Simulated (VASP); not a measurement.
Wanted: the native input for a VASP 6.6.1 run.

```
Task                   : molecular dynamics
Functional             : PBE
Potentials or basis    : VASP PAW PBE potentials, release 64 (Ba_sv, F, Na_pv)
Cutoff                 : 520 eV
k mesh                 : 1 × 1 × 1
Occupations            : fermi-dirac, width 0.1637 eV
Spin                   : no spin polarisation
Dipole correction      : no
Further INCAR settings : LREAL = Auto; ALGO = Normal; EDIFF = 1e-05; NBANDS = 105; ISYM = 0; IBRION = 0; POTIM = 2.0; NSW = 40
```

The structure of Ba5Na4F14 lies in POSCAR:

```
Ba5Na4F14
1.0
    7.5902190000      0.3427840000      0.0528720000
    0.3427840000      7.5783980000     -0.1247070000
    0.0528720000     -0.1247070000      7.4653180000
Ba F Na
5 14 4
Direct
    0.5951257269      0.1958977704      0.6781338227
    0.8384104294      0.2605785380      0.0377320845
    0.3167048196      0.0076794556      0.3981132924
    0.1077151856      0.9116952466      0.8359636938
    0.8725931179      0.9263236879      0.3422013920
    0.3654934438      0.8973432269      0.9303676032
    0.7248916024      0.4150107598      0.4697775405
    0.6342237644      0.4596569043      0.0236983016
    0.9277829096      0.7339534293      0.1129733995
    0.4996419344      0.4729973693      0.7659936654
    0.0251461277      0.7570474495      0.5612881774
    0.4096780129      0.1986695797      0.9659970600
    0.6295967218      0.8713257419      0.6127373763
    0.0992680118      0.1365606631      0.1964212733
    0.0471023900      0.1138885185      0.5737736345
    0.5593201957      0.7960500016      0.2906702339
    0.0778834921      0.4626530556      0.9268942025
    0.6667679237      0.0845447501      0.1777898207
    0.3525914358      0.3251289613      0.4036820032
    0.3398918154      0.5999783368      0.5604405246
    0.6893487715      0.6634979409      0.9091494290
    0.4734000552      0.5990758208      0.1088585181
    0.9939472550      0.4461388270      0.3803380241
```

One way to write it, as run:

INCAR

```
SYSTEM = Ba5Na4F14
PREC = Accurate ; ENCUT = 520
EDIFF = 1E-5 ; ISMEAR = -1
SIGMA = 0.1637 ; LREAL = Auto
LASPH = .True. ; NELM = 80
ALGO = Normal ; ISIF = 2
LWAVE = .False. ; LCHARG = .False.
GGA = PE ; NBANDS = 105
ISYM = 0 ; IBRION = 0
NSW = 40 ; POTIM = 2.0
TEBEG = 1900.0 ; TEEND = 1900.0
NELMIN = 4 ; RANDOM_SEED = 5090 0 0
MDALGO = 3 ; LANGEVIN_GAMMA = 30 30 30
```

KPOINTS

```
Automatic mesh
0
Gamma
  1 1 1
  0 0 0
```

Potentials or basis: VASP PAW PBE potentials, release 64 (Ba_sv, F, Na_pv).

Command:

```console
$ cat potpaw_PBE.64/Ba_sv/POTCAR potpaw_PBE.64/F/POTCAR potpaw_PBE.64/Na_pv/POTCAR > POTCAR
$ mpirun -np 1 vasp_gam > vasp.out
```

Run time: 30 min on 1 thread of Intel(R) Xeon(R) Platinum 8488C (Sapphire Rapids) (shared host), peak memory 0.52 GiB.
